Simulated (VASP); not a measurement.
Here is a VASP 6.6.1 calculation.

INCAR

```
  PREC = Accurate
  ENCUT = 520
  EDIFF = 1E-7
  ISMEAR = 0
  SIGMA = 0.05
  LREAL = False
  LASPH = True
  NELM = 150
  ALGO = Normal
  ISIF = 2
  LWAVE = False
  LCHARG = True
  ISPIN = 2
  MAGMOM = 1.72 1.72
  LORBIT = 11
  LMAXMIX = 4
  GGA = CA
  LELF = True
  LVHAR = True
  NBANDS = 20
```

File KPOINTS:

```
Automatic mesh
0
Gamma
  20 20 12
```

Contents of POSCAR:

```
Co
1.0
    2.4131595258      0.0000000000      0.0000000000
   -1.2065797629      2.0898574527      0.0000000000
    0.0000000000      0.0000000000      3.8916785364
Co
2
Direct
    0.3333333333      0.6666666667      0.2500000000
    0.6666666667      0.3333333333      0.7500000000
```

Potentials or basis: VASP PAW LDA potentials, release 64 (Co).

Command:

```console
$ cat potpaw_LDA.64/Co/POTCAR > POTCAR
$ mpirun -np 1 vasp_std > vasp.out
```

(1) What does it give for the site moments?

(2) What does it give for the net moment?

Answers

(1) Co +1.47 μB.

(2) 2.95 μB per cell.

The LDA single point behind this (2 atoms in its input) took 96 s (wall time) on one MPI rank of Intel Xeon 6975P-C (Granite Rapids). The host was shared with other jobs.
